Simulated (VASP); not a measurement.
# MoSe (F-43m) in VASP: notebook, part 2 of 2

VASP 6.6.1.

### 4 Single point, PBE, collinear spin

Contents of INCAR:

```
SYSTEM = MoSe
  PREC = Accurate
  ENCUT = 520
  EDIFF = 1E-6
  ISMEAR = 0
  SIGMA = 0.1
  LREAL = .FALSE.
  LASPH = .TRUE.
  NELM = 150
  ALGO = Normal
  ISIF = 2
  LWAVE = .FALSE.
  LCHARG = .FALSE.
  ISPIN = 2
  MAGMOM = 0.92 0
  LORBIT = 11
  LMAXMIX = 4
  GGA = PE
  NBANDS = 21
```

Contents of KPOINTS:

```
regular mesh
0
G
  12 12 12
  0 0 0
```

Contents of POSCAR:

```
MoSe
1.0
    0.0000000000      2.8392909707      2.8392909707
    2.8392909707      0.0000000000      2.8392909707
    2.8392909707      2.8392909707      0.0000000000
Mo Se
1 1
Direct
    0.0000000000      0.0000000000      0.0000000000
    0.2500000000      0.2500000000      0.2500000000
```

Potentials or basis: VASP PAW PBE potentials, release 64 (Mo_sv, Se).

Command:

```sh
$ cat potpaw_PBE.64/Mo_sv/POTCAR potpaw_PBE.64/Se/POTCAR > POTCAR
$ mpirun -np 1 vasp_std > vasp.out
```

OUTCAR:

```text
SYSTEM = MoSe
   PREC = Accurate
   ENCUT = 520
   EDIFF = 1E-6
   ISMEAR = 0
   LREAL = .FALSE.
   LASPH = .TRUE.
   NELM = 150
   ISIF = 2
   ISPIN = 2
   LORBIT = 11
   GGA = PE

 ion  position               nearest neighbor table
   1  0.000  0.000  0.000-   2 2.46   2 2.46   2 2.46   2 2.46
   2  0.250  0.250  0.250-   1 2.46   1 2.46   1 2.46   1 2.46

  LATTYP: Found a face centered cubic cell.
 ALAT       =     5.6785819414

  Lattice vectors:

 A1 = (   0.0000000000,   2.8392909707,   2.8392909707)
 A2 = (   2.8392909707,   0.0000000000,   2.8392909707)
 A3 = (   2.8392909707,   2.8392909707,   0.0000000000)

Analysis of symmetry for initial positions (statically):
=====================================================================
 Subroutine PRICEL returns:
 Original cell was already a primitive cell.

 Routine SETGRP: Setting up the symmetry group for a
 face centered cubic supercell.

 Subroutine GETGRP returns: Found 24 space group operations
 (whereof 24 operations were pure point group operations)
 out of a pool of 48 trial point group operations.

The static configuration has the point symmetry T_d .

Analysis of symmetry for dynamics (positions and initial velocities):
=====================================================================
 Subroutine PRICEL returns:
 Original cell was already a primitive cell.

 Routine SETGRP: Setting up the symmetry group for a
 face centered cubic supercell.

 Subroutine GETGRP returns: Found 24 space group operations
 (whereof 24 operations were pure point group operations)
 out of a pool of 48 trial point group operations.

The dynamic configuration has the point symmetry T_d .

Analysis of structural, dynamic, and magnetic symmetry:
=====================================================================
 Subroutine PRICEL returns:
 Original cell was already a primitive cell.

 Routine SETGRP: Setting up the symmetry group for a
 face centered cubic supercell.

 Subroutine GETGRP returns: Found 24 space group operations
 (whereof 24 operations were pure point group operations)
 out of a pool of 48 trial point group operations.

The overall configuration has the point symmetry T_d .

 Subroutine INISYM returns: Found 24 space group operations
 (whereof 24 operations are pure point group operations),
 and found     1 'primitive' translations

----------------------------------------------------------------------------------------

                                     Primitive cell

  volume of cell :      45.7783

  direct lattice vectors                    reciprocal lattice vectors
     0.000000000  2.839290971  2.839290971    -0.176100303  0.176100303  0.176100303
     2.839290971  0.000000000  2.839290971     0.176100303 -0.176100303  0.176100303
     2.839290971  2.839290971  0.000000000     0.176100303  0.176100303 -0.176100303

  length of vectors
     4.015363798  4.015363798  4.015363798     0.305014672  0.305014672  0.305014672

  position of ions in fractional coordinates (direct lattice)
     0.000000000  0.000000000  0.000000000
     0.250000000  0.250000000  0.250000000

[... 66 lines left out ...]
 SYSTEM =  MoSe
   PREC   = accura    normal or accurate (medium, high low for compatibility)
   ISTART =      0    job   : 0-new  1-cont  2-samecut
   ICHARG =      2    charge: 1-file 2-atom 10-const
   ISPIN  =      2    spin polarized calculation?
   LNONCOLLINEAR =      F non collinear calculations
   LSORBIT =      F    spin-orbit coupling
   LASPH  =      T    aspherical Exc in radial PAW
   ENCUT  =  520.0 eV  38.22 Ry    6.18 a.u.   7.47  7.47  7.47*2*pi/ulx,y,z
   NELM   =    150;   NELMIN=  2; NELMDL= -5     # of ELM steps
   EDIFF  = 0.1E-05   stopping-criterion for ELM
   LREAL  =      F    real-space projection
   EDIFFG = 0.1E-04   stopping-criterion for IOM
   NSW    =      0    number of steps for IOM
   IBRION =     -1    ionic relax: 0-MD 1-quasi-New 2-CG
   NFREE  =      0    steps in history (QN), initial steepest desc. (CG)
   ISIF   =      2    stress and relaxation
   ISYM   =      2    0-nonsym 1-usesym 2-fastsym
   POTIM  = 0.5000    time-step for ionic-motion
   TEBEG  =    0.0;   TEEND  =   0.0 temperature during run
   PSTRESS=    0.0 pullay stress
   NELECT =      20.0000    total number of electrons
   NUPDOWN=      -1.0000    fix difference up-down
   EMIN   =  10.00;   EMAX   =-10.00  energy-range for DOS
   EFERMI =   0.00;   METHOD = LEGACY
   ISMEAR =     0;   SIGMA  =   0.10  broadening in eV -4-tet -1-fermi 0-gaus
   EFERMI_NEDOS =   21; number of points for ismear=-14 and -15
   IALGO  =     38    algorithm
   IMIX   =      4    mixing-type and parameters
     AMIX     =   0.40;   BMIX     =  1.00
     AMIX_MAG =   1.60;   BMIX_MAG =  1.00
  volume/ion in A,a.u.               =      22.89       154.46
  Fermi-wavevector in a.u.,A,eV,Ry     =   1.242219  2.347454 20.995269  1.543109
  Thomas-Fermi vector in A             =   2.376583
   LORBIT       =     11    0 simple, 1 ext, 2 COOP (PROOUT), +10 PAW based schemes
   GGA     = PE    functional components
   LHFCALC =     F    Hartree Fock is set to
   AEXX    =    0.0000 exact exchange contribution
   IVDW    =     0    specifies the selected vdW correction
   LEPSILON=     F    determine dielectric tensor
   LRPA    =     F    only Hartree local field effects (RPA)
 spin polarized calculation
 Gauss-broadening in eV      SIGMA  =   0.10
  energy-cutoff  :      520.00
  volume of cell :       45.78
 maximum number of plane-waves:      1258
 NGX is ok and might be reduce to    30
   NGX = 15   NGY = 15   NGZ = 15

 number of electron      19.9999999 magnetization       1.1583813

 Free energy of the ion-electron system (eV)
  ---------------------------------------------------
  ext. energy  EPLUGINS =         0.00000000
  ---------------------------------------------------
  free energy    TOTEN  =       -13.49930452 eV

  energy without entropy =      -13.48710542  energy(sigma->0) =      -13.49320497

 E-fermi :   6.2437     XC(G=0): -10.2395

 val. band max:        6.2435730458   @ k =   0.1667   0.0833   0.0000
 cond. band min:       6.2499656745   @ k =  -0.4167   0.2500   0.0000
 fundamental gap:      0.0063926287
 Fermi energy:         6.2437448778

 spin component 1

 k-point     1 :       0.0000    0.0000    0.0000
  band No.  band energies     occupation
      1     -54.9483      1.00000
      2     -29.1218      1.00000
      3     -29.1218      1.00000
      4     -29.1218      1.00000
      5      -8.4949      1.00000
      6       1.2586      1.00000
[... 565 lines left out ...]
     20      19.2582      0.00000
     21      21.9695      0.00000

 [... further k-points ...]

 spin component 2

 k-point     1 :       0.0000    0.0000    0.0000
  band No.  band energies     occupation
      1     -54.3100      1.00000
      2     -28.4163      1.00000
      3     -28.4163      1.00000
      4     -28.4163      1.00000
      5      -8.4590      1.00000
      6       1.4738      1.00000
[... 565 lines left out ...]
     20      19.4962      0.00000
     21      22.2397      0.00000

 [... further k-points ...]

------------------------ aborting loop because EDIFF is reached ----------------------------------------

  FORCE on cell =-STRESS in cart. coord.  units (eV):
  Direction    XX          YY          ZZ          XY          YZ          ZX
  --------------------------------------------------------------------------------------
  -------------------------------------------------------------------------------------
  Total        0.0519658      0.0519658      0.0519658      0.0000000      0.0000000      0.0000000
  in kB        1.8187319      1.8187319      1.8187319      0.0000000      0.0000000      0.0000000
  external PRESSURE =       1.8187319 kB  Pullay stress =       0.0000000 kB

 VOLUME and BASIS-vectors are now :
 -----------------------------------------------------------------------------
  energy-cutoff  :      520.00
  volume of cell :       45.78
      direct lattice vectors                 reciprocal lattice vectors
     0.000000000  2.839290971  2.839290971    -0.176100303  0.176100303  0.176100303
     2.839290971  0.000000000  2.839290971     0.176100303 -0.176100303  0.176100303
     2.839290971  2.839290971  0.000000000     0.176100303  0.176100303 -0.176100303

 POSITION                                       TOTAL-FORCE (eV/Angst)
 -----------------------------------------------------------------------------------
      0.00000      0.00000      0.00000         0.000000      0.000000      0.000000
      1.41965      1.41965      1.41965        -0.000000     -0.000000     -0.000000
 -----------------------------------------------------------------------------------
    total drift:                                0.000000      0.000000      0.000000

  FREE ENERGIE OF THE ION-ELECTRON SYSTEM (eV)
  ---------------------------------------------------
  free  energy   TOTEN  =       -13.4993045226 eV

  energy  without entropy=      -13.4871054234  energy(sigma->0) =      -13.49320497

 total charge

# of ion       s       p       d       tot
------------------------------------------
    1        2.258   6.100   4.073  12.432
    2        1.428   2.412   0.130   3.970
--------------------------------------------------
tot          3.686   8.512   4.203  16.402

 magnetization (x)

# of ion       s       p       d       tot
------------------------------------------
    1        0.027   0.011   0.988   1.026
    2       -0.004  -0.031   0.018  -0.017
--------------------------------------------------
tot          0.023  -0.020   1.007   1.009
```

OSZICAR:

```text
N       E                     dE             d eps       ncg     rms          rms(c)
DAV:   1     0.139443849420E+03    0.13944E+03   -0.97068E+03  6064   0.867E+02
DAV:   2    -0.978795743991E+01   -0.14923E+03   -0.14466E+03  7067   0.256E+02
DAV:   3    -0.138282909927E+02   -0.40403E+01   -0.40011E+01  7246   0.391E+01
DAV:   4    -0.138475405042E+02   -0.19250E-01   -0.19247E-01  6513   0.311E+00
DAV:   5    -0.138476604525E+02   -0.11995E-03   -0.11995E-03  7352   0.247E-01    0.125E+01
DAV:   6    -0.135057299508E+02    0.34193E+00   -0.13934E+00  6328   0.786E+00    0.477E+00
DAV:   7    -0.134951518602E+02    0.10578E-01   -0.11057E-01  6453   0.228E+00    0.325E+00
DAV:   8    -0.134982433221E+02   -0.30915E-02   -0.21215E-02  7018   0.863E-01    0.134E+00
DAV:   9    -0.134990997297E+02   -0.85641E-03   -0.24961E-03  6909   0.303E-01    0.153E-01
DAV:  10    -0.134992210950E+02   -0.12137E-03   -0.18070E-04  6899   0.689E-02    0.855E-02
DAV:  11    -0.134992867748E+02   -0.65680E-04   -0.64135E-05  6743   0.564E-02    0.350E-02
DAV:  12    -0.134993026844E+02   -0.15910E-04   -0.16016E-05  6858   0.270E-02    0.790E-03
DAV:  13    -0.134993040981E+02   -0.14137E-05   -0.87525E-07  6208   0.559E-03    0.374E-03
DAV:  14    -0.134993045226E+02   -0.42455E-06   -0.58928E-07  5302   0.369E-03
   1 F= -.13499305E+02 E0= -.13493205E+02  d E =-.121991E-01  mag=     1.1583
```

It took 54 s on 1 thread of Intel Xeon 6975P-C (Granite Rapids), shared host; peak memory 0.26 GiB.

Results:

```yaml
Free_energy: -13.4993 eV
Pressure: 0.2 GPa
Net_moment: 1.16 μB per cell
Site_moments: Mo +1.03; Se -0.02 μB
Valence_electrons_inside_the_program's_atomic_spheres: Mo 12.43; Se 3.97
```

Levels at points of the mesh, in eV from the Fermi level:
Spin up:
| k point | band 7 | band 8 | band 9 | band 10 | band 11 | band 12 | band 13 | band 14 | band 15 | band 16 |
| --- | --- | --- | --- | --- | --- | --- | --- | --- | --- | --- |
| (0.00, 0.00, 0.00) | -4.99 | -4.99 | -1.06 | -1.06 | 1.11 | 4.00 | 4.00 | 4.00 | 7.36 | 7.36 |
| (0.50, 0.00, 0.00) | -4.63 | -4.63 | -0.71 | -0.71 | -0.33 | 2.02 | 2.02 | 3.66 | 7.99 | 8.65 |
| (0.50, 0.50, 0.00) | -3.90 | -3.90 | -1.65 | -0.36 | -0.35 | 0.45 | 0.45 | 5.65 | 7.04 | 10.13 |
Spin down:
```
           k point  band 5  band 6  band 7  band 8  band 9  band 10  band 11  band 12  band 13  band 14
(0.00, 0.00, 0.00)  -14.70   -4.77   -4.77   -4.77   -0.07    -0.07     1.31     4.29     4.29     4.29
(0.50, 0.00, 0.00)  -14.08   -5.48   -4.38   -4.38    0.14     0.22     0.22     2.37     2.37     3.91
(0.50, 0.50, 0.00)  -13.88   -5.88   -3.76   -3.76   -1.30     0.45     0.75     0.90     0.90     5.98
```

### 5 Single point, PBE, collinear spin

Contents of INCAR:

```
ALGO = Normal ; EDIFF = 1E-6
ENCUT = 520 ; GGA = PE
ISIF = 2 ; ISMEAR = 0
ISPIN = 2 ; LASPH = True
LCHARG = False ; LMAXMIX = 4
LORBIT = 11 ; LREAL = False
LWAVE = False ; MAGMOM = 2 0
NBANDS = 21 ; NELM = 150
PREC = Accurate ; SIGMA = 0.1
```

Contents of KPOINTS:

```
k-points
0
Gamma
  12 12 12
```

POSCAR is that of step 4.

Command:

```sh
$ cat potpaw_PBE.64/Mo_sv/POTCAR potpaw_PBE.64/Se/POTCAR > POTCAR
$ mpirun -np 1 vasp_std > vasp.out
```

It took 53 s on 1 thread of Intel Xeon 6975P-C (Granite Rapids), shared host; peak memory 0.25 GiB.

The run converged. Its results:

* Free energy: -13.4993 eV
* Pressure: 0.2 GPa
* Net moment: 1.16 μB per cell
* Site moments: Mo +1.03; Se -0.02 μB
* Valence electrons inside the program's atomic spheres: Mo 12.43; Se 3.97

Levels at points of the mesh, in eV from the Fermi level:
Spin up:
| k point | band 9 | band 10 | band 11 | band 12 | band 13 | band 14 |
| --- | --- | --- | --- | --- | --- | --- |
| (0.00, 0.00, 0.00) | -1.06 | -1.06 | 1.11 | 4.00 | 4.00 | 4.00 |
| (0.50, 0.00, 0.00) | -0.71 | -0.71 | -0.33 | 2.02 | 2.02 | 3.66 |
| (0.50, 0.50, 0.00) | -1.65 | -0.36 | -0.35 | 0.45 | 0.45 | 5.65 |
Spin down:
| k point | band 5 | band 6 | band 7 | band 8 | band 9 | band 10 | band 11 | band 12 | band 13 | band 14 |
| --- | --- | --- | --- | --- | --- | --- | --- | --- | --- | --- |
| (0.00, 0.00, 0.00) | -14.70 | -4.77 | -4.77 | -4.77 | -0.07 | -0.07 | 1.31 | 4.29 | 4.29 | 4.29 |
| (0.50, 0.00, 0.00) | -14.08 | -5.48 | -4.38 | -4.38 | 0.14 | 0.22 | 0.22 | 2.37 | 2.37 | 3.91 |
| (0.50, 0.50, 0.00) | -13.88 | -5.88 | -3.76 | -3.76 | -1.30 | 0.45 | 0.75 | 0.90 | 0.90 | 5.98 |

### 6 The runs side by side

| level | spin | U | smearing | gap on the mesh (eV) | pressure (GPa) |
| --- | --- | --- | --- | --- | --- |
| r2SCAN | off | - | gaussian 0.1 eV | none | -3.2 |
| PBE+U | off | Mo d U = 4.0 eV | gaussian 0.05 eV | - | 3.7 |
| PBE | collinear | - | gaussian 0.1 eV | none | 0.2 |

Alike in all rows: task single point; potentials or basis VASP PAW PBE potentials, release 64 (Mo_sv, Se); cell as given; k mesh 12 × 12 × 12; cutoff (eV) 520.

The pressure there spans -3.2 GPa (r2SCAN) to 3.7 GPa (PBE+U); a positive pressure means that this level wants a larger cell, a negative one a smaller.

Caveats: the cell stands under tension (at least some runs); the PAW data sets were made with another functional, which shifts forces and pressure a little (at least some runs); the cell stands under pressure (at least some runs); U without spin polarisation on a metal has little footing (at least some runs).

Absolute energies hang on the potentials; compare differences alone.
